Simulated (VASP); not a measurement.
# TeP2 (P1) in VASP: a series of runs

The runs below take TeP2 through single point, with PBE.

Everything below comes from runs of VASP 6.6.1. Logs are shortened: lines on timing, memory, paths and dates and some standing lists are left out, and cuts for length are marked.

## 1. The cell of the first run

The typed cell holds 6 atoms: a = 4.399 Å, b = 5.099 Å, c = 8.306 Å, α = 89.80°, β = 89.53°, γ = 89.41°.

## 2. Single point, PBE

The input, INCAR:

```
SYSTEM = TeP2
ALGO = Normal
EDIFF = 1E-7
ENCUT = 520
GGA = PE
ISIF = 2
ISMEAR = 0
LASPH = .TRUE.
LCHARG = .FALSE.
LREAL = .FALSE.
LWAVE = .FALSE.
NBANDS = 25
NELM = 100
PREC = Accurate
SIGMA = 0.1
```

The input, KPOINTS:

```
k-points
0
G
  4 4 2
  0 0 0
```

The input, POSCAR:

```
TeP2
1.0
    4.3992455684      0.0000000000      0.0000000000
    0.0526369709      5.0988003739      0.0000000000
    0.0675933464      0.0279147824      8.3061052491
Te P
2 4
Direct
    0.2710398726      0.9999544599      0.4931721059
    0.2301523597      0.0009605782      0.9938426807
    0.5453105107      0.2975943572      0.1687206704
    0.9568432557      0.3032757017      0.6709853330
    0.5427088105      0.6962991163      0.1698814928
    0.9539451908      0.7019157869      0.6700643840
```

Potentials or basis: VASP PAW PBE potentials, release 64 (Te, P).

On the command line:

```
> cat potpaw_PBE.64/Te/POTCAR potpaw_PBE.64/P/POTCAR > POTCAR
> mpirun -np 1 vasp_std > vasp.out
```

OUTCAR:

```text
SYSTEM = TeP2
   EDIFF = 1E-7
   ENCUT = 520
   GGA = PE
   ISIF = 2
   ISMEAR = 0
   LASPH = .TRUE.
   LREAL = .FALSE.
   NELM = 100
   PREC = Accurate

 ion  position               nearest neighbor table
   1  0.271  1.000  0.493-   6 2.53   4 2.53   5 3.31   3 3.31
   2  0.230  0.001  0.994-   3 2.53   5 2.53   4 3.32
   3  0.545  0.298  0.169-   5 2.03   2 2.53   1 3.31
   4  0.957  0.303  0.671-   6 2.03   1 2.53   2 3.32
   5  0.543  0.696  0.170-   3 2.03   2 2.53   1 3.31
   6  0.954  0.702  0.670-   4 2.03   1 2.53

  Warning from LATTYP: Got some problem with cell dimensions!
  Tried to take original basis but could not verify dimensions!
  LATTYP: Found a triclinic cell.
 ALAT       =     4.3992455684
 B/A-ratio  =     1.5230014952
 C/A-ratio  =     1.8881481043
 COS(alpha) =     0.0027216583
 COS(beta)  =     0.0081374753
 COS(gamma) =     0.6487419767

  Lattice vectors:

 A1 = (  -4.3992455684,   0.0000000000,   0.0000000000)
 A2 = (  -4.3466085975,   5.0988003739,   0.0000000000)
 A3 = (  -0.0675933464,  -0.0279147824,  -8.3061052491)

Analysis of symmetry for initial positions (statically):
=====================================================================
 Subroutine PRICEL returns:
 Original cell was already a primitive cell.

 Routine SETGRP: Setting up the symmetry group for a
 triclinic supercell.

 Subroutine GETGRP returns: Found  1 space group operations
 (whereof  1 operations were pure point group operations)
 out of a pool of  2 trial point group operations.

The static configuration has the point symmetry C_1 .

Analysis of symmetry for dynamics (positions and initial velocities):
=====================================================================
 Subroutine PRICEL returns:
 Original cell was already a primitive cell.

 Routine SETGRP: Setting up the symmetry group for a
 triclinic supercell.

 Subroutine GETGRP returns: Found  1 space group operations
 (whereof  1 operations were pure point group operations)
 out of a pool of  2 trial point group operations.

The dynamic configuration has the point symmetry C_1 .

 Subroutine INISYM returns: Found  1 space group operations
 (whereof  1 operations are pure point group operations),
 and found     1 'primitive' translations

----------------------------------------------------------------------------------------

                                     Primitive cell

  volume of cell :     186.3132

  direct lattice vectors                    reciprocal lattice vectors
     4.399245568  0.000000000  0.000000000     0.227311703 -0.002346630 -0.001841929
     0.052636971  5.098800374  0.000000000     0.000000000  0.196124564 -0.000659127
     0.067593346  0.027914782  8.306105249     0.000000000  0.000000000  0.120393370

  length of vectors
     4.399245568  5.099072063  8.306427180     0.227331277  0.196125672  0.120393370

  position of ions in fractional coordinates (direct lattice)
     0.271039873  0.999954460  0.493172106
     0.230152360  0.000960578  0.993842681
     0.545310511  0.297594357  0.168720670
     0.956843256  0.303275702  0.670985333
     0.542708811  0.696299116  0.169881493
     0.953945191  0.701915787  0.670064384

  ion indices of the primitive-cell ions
   primitive index   ion index
                 1           1
                 2           2
                 3           3
                 4           4
                 5           5
                 6           6

----------------------------------------------------------------------------------------

 KPOINTS: k-points

Automatic generation of k-mesh.
 Grid dimensions read from file:
 generate k-points for:    4    4    2

 Generating k-lattice:

  Cartesian coordinates                     Fractional coordinates (reciprocal lattice)
     0.056827926 -0.000586658 -0.000460482     0.250000000  0.000000000 -0.000000000
     0.000000000  0.049031141 -0.000164782     0.000000000  0.250000000  0.000000000
     0.000000000  0.000000000  0.060196685     0.000000000  0.000000000  0.500000000

  Length of vectors
     0.056832819  0.049031418  0.060196685

  Shift w.r.t. Gamma in fractional coordinates (k-lattice)
     0.000000000  0.000000000  0.000000000

 Subroutine IBZKPT returns following result:
 ===========================================

 Found     20 irreducible k-points:

 Following reciprocal coordinates:
            Coordinates               Weight
  0.000000  0.000000  0.000000      1.000000
  0.250000 -0.000000 -0.000000      2.000000
  0.500000 -0.000000 -0.000000      1.000000
  0.000000  0.250000  0.000000      2.000000
  0.250000  0.250000  0.000000      2.000000
  0.500000  0.250000  0.000000      2.000000
[... 12 lines left out ...]
  0.250000  0.500000  0.500000      2.000000
  0.500000  0.500000  0.500000      1.000000
   k-points           NKPTS =     20   k-points in BZ     NKDIM =     20   number of bands    NBANDS=     25
   number of dos      NEDOS =    301   number of ions     NIONS =      6
   total plane-waves  NPLWV =  92160
   dimension x,y,z NGX =    36 NGY =   40 NGZ =   64
   dimension x,y,z NGXF=    72 NGYF=   80 NGZF=  128
   ions per type =               2   4
   NGX,Y,Z   is equivalent  to a cutoff of  13.60, 13.04, 12.81 a.u.
   NGXF,Y,Z  is equivalent  to a cutoff of  27.21, 26.08, 25.62 a.u.
 SYSTEM =  TeP2
   PREC   = accura    normal or accurate (medium, high low for compatibility)
   ISTART =      0    job   : 0-new  1-cont  2-samecut
   ICHARG =      2    charge: 1-file 2-atom 10-const
   ISPIN  =      1    spin polarized calculation?
   LNONCOLLINEAR =      F non collinear calculations
   LSORBIT =      F    spin-orbit coupling
   LASPH  =      T    aspherical Exc in radial PAW
   ENCUT  =  520.0 eV  38.22 Ry    6.18 a.u.   8.18  9.48 15.44*2*pi/ulx,y,z
   NELM   =    100;   NELMIN=  2; NELMDL= -5     # of ELM steps
   EDIFF  = 0.1E-06   stopping-criterion for ELM
   LREAL  =      F    real-space projection
   EDIFFG = 0.1E-05   stopping-criterion for IOM
   NSW    =      0    number of steps for IOM
   IBRION =     -1    ionic relax: 0-MD 1-quasi-New 2-CG
   NFREE  =      0    steps in history (QN), initial steepest desc. (CG)
   ISIF   =      2    stress and relaxation
   ISYM   =      2    0-nonsym 1-usesym 2-fastsym
   POTIM  = 0.5000    time-step for ionic-motion
   TEBEG  =    0.0;   TEEND  =   0.0 temperature during run
   PSTRESS=    0.0 pullay stress
   NELECT =      32.0000    total number of electrons
   NUPDOWN=      -1.0000    fix difference up-down
   EMIN   =  10.00;   EMAX   =-10.00  energy-range for DOS
   EFERMI =   0.00;   METHOD = LEGACY
   ISMEAR =     0;   SIGMA  =   0.10  broadening in eV -4-tet -1-fermi 0-gaus
   EFERMI_NEDOS =   21; number of points for ismear=-14 and -15
   IALGO  =     38    algorithm
   IMIX   =      4    mixing-type and parameters
     AMIX     =   0.40;   BMIX     =  1.00
     AMIX_MAG =   1.60;   BMIX_MAG =  1.00
  volume/ion in A,a.u.               =      31.05       209.55
  Fermi-wavevector in a.u.,A,eV,Ry     =   0.910005  1.719659 11.267100  0.828108
  Thomas-Fermi vector in A             =   2.034116
   LORBIT       =      0    0 simple, 1 ext, 2 COOP (PROOUT), +10 PAW based schemes
   GGA     = PE    functional components
   LHFCALC =     F    Hartree Fock is set to
   AEXX    =    0.0000 exact exchange contribution
   IVDW    =     0    specifies the selected vdW correction
   LEPSILON=     F    determine dielectric tensor
   LRPA    =     F    only Hartree local field effects (RPA)
 non-spin polarized calculation
 Gauss-broadening in eV      SIGMA  =   0.10
  energy-cutoff  :      520.00
  volume of cell :      186.31
 maximum number of plane-waves:      5034
 NGX is ok and might be reduce to    36
   NGX = 17   NGY = 19   NGZ = 31

 number of electron      32.0000000 magnetization

 Free energy of the ion-electron system (eV)
  ---------------------------------------------------
  ext. energy  EPLUGINS =         0.00000000
  ---------------------------------------------------
  free energy    TOTEN  =       -25.21234114 eV

  energy without entropy =      -25.20993881  energy(sigma->0) =      -25.21113997

 E-fermi :   3.3089     XC(G=0):  -8.2316

 val. band max:        3.2441718261   @ k =   0.5000  -0.0000  -0.0000
 cond. band min:       3.3724710867   @ k =   0.0000   0.5000   0.0000
 fundamental gap:      0.1282992605
 Fermi energy:         3.3089423729

 k-point     1 :       0.0000    0.0000    0.0000
  band No.  band energies     occupation
      1     -10.1770      2.00000
      2      -9.6949      2.00000
      3      -7.2176      2.00000
      4      -6.7585      2.00000
      5      -4.4821      2.00000
      6      -4.1105      2.00000
[... 17 lines left out ...]
     24       8.0383      0.00000
     25       8.4201      0.00000

 k-point     2 :       0.2500   -0.0000   -0.0000
  band No.  band energies     occupation
      1     -10.0263      2.00000
      2      -9.6003      2.00000
      3      -7.2330      2.00000
      4      -6.8431      2.00000
      5      -4.3476      2.00000
      6      -4.0439      2.00000
[... 17 lines left out ...]
     24       8.0293      0.00000
     25       9.0355      0.00000

 k-point     3 :       0.5000   -0.0000   -0.0000
  band No.  band energies     occupation
      1      -9.8437      2.00000
      2      -9.5112      2.00000
      3      -7.2670      2.00000
      4      -6.9491      2.00000
      5      -4.1816      2.00000
      6      -3.9939      2.00000
[... 440 lines left out ...]
 k-point    19 :       0.2500    0.5000    0.5000
  band No.  band energies     occupation
      1      -8.8249      2.00000
      2      -8.8118      2.00000
      3      -8.6489      2.00000
      4      -8.6394      2.00000
      5      -4.2991      2.00000
      6      -4.2772      2.00000
[... 17 lines left out ...]
     24       8.4271      0.00000
     25       9.0730      0.00000

 k-point    20 :       0.5000    0.5000    0.5000
  band No.  band energies     occupation
      1      -8.6598      2.00000
      2      -8.6484      2.00000
      3      -8.5905      2.00000
      4      -8.5809      2.00000
      5      -4.5761      2.00000
      6      -4.5496      2.00000
[... 17 lines left out ...]
     24       8.7801      0.00000
     25       9.3423      0.00000

------------------------ aborting loop because EDIFF is reached ----------------------------------------

  FORCE on cell =-STRESS in cart. coord.  units (eV):
  Direction    XX          YY          ZZ          XY          YZ          ZX
  --------------------------------------------------------------------------------------
  -------------------------------------------------------------------------------------
  Total        0.0164591     -0.2319368      0.5738528      0.0242386     -0.0274072     -0.0379064
  in kB        0.1415381     -1.9945118      4.9347758      0.2084372     -0.2356850     -0.3259711
  external PRESSURE =       1.0272674 kB  Pullay stress =       0.0000000 kB

 VOLUME and BASIS-vectors are now :
 -----------------------------------------------------------------------------
  energy-cutoff  :      520.00
  volume of cell :      186.31
      direct lattice vectors                 reciprocal lattice vectors
     4.399245568  0.000000000  0.000000000     0.227311703 -0.002346630 -0.001841929
     0.052636971  5.098800374  0.000000000     0.000000000  0.196124564 -0.000659127
     0.067593346  0.027914782  8.306105249     0.000000000  0.000000000  0.120393370

 POSITION                                       TOTAL-FORCE (eV/Angst)
 -----------------------------------------------------------------------------------
      1.27834      5.11233      4.09634        -0.013455      0.002777      0.024765
      1.07972      0.03264      8.25496         0.019102     -0.003520      0.018066
      2.42602      1.52208      1.40141         0.003821      0.035882     -0.010953
      4.27071      1.56507      5.57327        -0.006203      0.045176     -0.010677
      2.43564      3.55503      1.41105         0.002135     -0.033607     -0.014407
      4.27888      3.59763      5.56563        -0.005400     -0.046708     -0.006795
 -----------------------------------------------------------------------------------
    total drift:                                0.000117     -0.000240      0.000223

  FREE ENERGIE OF THE ION-ELECTRON SYSTEM (eV)
  ---------------------------------------------------
  free  energy   TOTEN  =       -25.2123411350 eV

  energy  without entropy=      -25.2099388137  energy(sigma->0) =      -25.21113997
```

It took 91 s on 1 thread of Intel Xeon 6975P-C, shared host; peak memory 0.31 GiB.

Results:

* Free energy: -25.2123 eV
* Pressure: 0.1 GPa
* Largest force: 0.048 eV/Å
* Band gap on the k mesh: 0.13 eV, indirect (least direct gap 0.59 eV)

Forces in eV/Å, atoms in the order of the input:
```
Te  -0.013  0.003  0.025
Te   0.019 -0.004  0.018
P    0.004  0.036 -0.011
P   -0.006  0.045 -0.011
P    0.002 -0.034 -0.014
P   -0.005 -0.047 -0.007
```

Levels at points of the mesh, in eV from the valence-band top:
| k point | band 14 | band 15 | band 16 | band 17 | band 18 | band 19 |
| --- | --- | --- | --- | --- | --- | --- |
| (0.00, 0.00, 0.00) | -1.02 | -0.85 | -0.53 | 1.46 | 1.47 | 1.64 |
| (0.50, 0.00, 0.00) | -1.77 | -0.48 | 0.00 | 0.70 | 0.72 | 1.43 |
| (0.00, 0.50, 0.00) | -1.21 | -1.18 | -0.46 | 0.13 | 1.12 | 1.48 |
| (0.50, 0.50, 0.00) | -1.42 | -1.37 | -0.50 | 1.33 | 1.36 | 1.62 |
| (0.00, 0.00, 0.50) | -1.64 | -0.71 | -0.69 | 1.32 | 1.35 | 1.88 |
| (0.50, 0.00, 0.50) | -2.10 | -0.20 | -0.19 | 0.93 | 0.94 | 1.93 |
| (0.00, 0.50, 0.50) | -1.25 | -1.14 | -1.12 | 1.00 | 1.03 | 1.64 |
| (0.50, 0.50, 0.50) | -1.74 | -1.43 | -1.41 | 1.14 | 1.16 | 2.28 |

Caveat: spin-orbit coupling is left out, which moves the levels of the heavy elements. A k mesh can miss the band edges.

## 3. Single point, PBE

This run uses another cell than the first one, of 32.97 Å³/atom, 1.062 times its volume.

The input, INCAR:

```
SYSTEM = TeP2
PREC     = Accurate       ! precision mode
ENCUT    = 520            ! plane-wave cutoff, eV
EDIFF    = 1E-6           ! SCF threshold, eV
ISMEAR   = 0              ! smearing method
SIGMA    = 0.1            ! smearing width, eV
LREAL    = .False.        ! projectors in reciprocal space
LASPH    = .True.         ! aspherical terms in the spheres
NELM     = 100            ! most SCF steps
ALGO     = Normal         ! electronic algorithm
ISIF     = 2              ! what is computed and relaxed
LWAVE    = .False.        ! write WAVECAR
LCHARG   = .True.         ! write CHGCAR
GGA      = PE             ! functional
LELF     = .True.         ! ELF
LVHAR    = .True.       
NBANDS   = 25             ! bands
```

The input, KPOINTS:

```
Automatic mesh
0
Gamma
  4 4 2
  0 0 0
```

The input, POSCAR:

```
TeP2
1.0
    4.4868830863      0.0092501010     -0.0147641940
    0.0644065780      5.0916301249     -0.0091937518
    0.0411226664      0.0133279115      8.6592370356
Te P
2 4
Direct
    0.2526603501      0.9997628137      0.4956506506
    0.2475648584      0.0001288916      0.9940898488
    0.5411936132      0.2967326860      0.1678718098
    0.9613214703      0.3046545515      0.6705395813
    0.5385322479      0.6954185547      0.1688075342
    0.9587274601      0.7033025027      0.6697072421
```

Potentials or basis: VASP PAW PBE potentials, release 64 (Te, P).

On the command line:

```
> cat potpaw_PBE.64/Te/POTCAR potpaw_PBE.64/P/POTCAR > POTCAR
> mpirun -np 1 vasp_std > vasp.out
```

Wall time 94 s (1 thread of Intel Xeon 6975P-C, shared host); peak memory 0.31 GiB.

The run converged. Its results:

* Free energy: -25.2275 eV
* Pressure: 0.0 GPa
* Largest force: 0.079 eV/Å
* Band gap on the k mesh: 0.41 eV, indirect (least direct gap 0.91 eV)

Forces on the atoms (eV/Å):
```
Te   0.006  0.001 -0.012
Te  -0.003  0.000 -0.001
P    0.004  0.078  0.006
P   -0.005  0.065  0.001
P    0.003 -0.079  0.005
P   -0.005 -0.065  0.000
```

Levels at points of the mesh, in eV from the valence-band top:
```
           k point  band 13  band 14  band 15  band 16  band 17  band 18  band 19  band 20
(0.00, 0.00, 0.00)    -2.11    -0.94    -0.84    -0.53     1.56     1.57     1.73     2.67
(0.50, 0.00, 0.00)    -1.85    -1.60    -0.47     0.00     0.91     0.92     1.58     2.24
(0.00, 0.50, 0.00)    -1.25    -1.13    -1.04    -0.67     0.41     1.14     1.44     1.79
(0.50, 0.50, 0.00)    -1.49    -1.31    -1.29    -0.59     1.37     1.40     1.57     1.92
(0.00, 0.00, 0.50)    -1.58    -1.55    -0.66    -0.64     1.47     1.48     1.93     1.95
(0.50, 0.00, 0.50)    -1.90    -1.89    -0.17    -0.16     1.06     1.07     1.97     1.99
(0.00, 0.50, 0.50)    -1.18    -1.18    -1.03    -1.01     1.00     1.00     1.63     1.65
(0.50, 0.50, 0.50)    -1.69    -1.66    -1.30    -1.29     1.24     1.26     2.33     2.34
```

Caveat: spin-orbit coupling is left out, which moves the levels of the heavy elements.
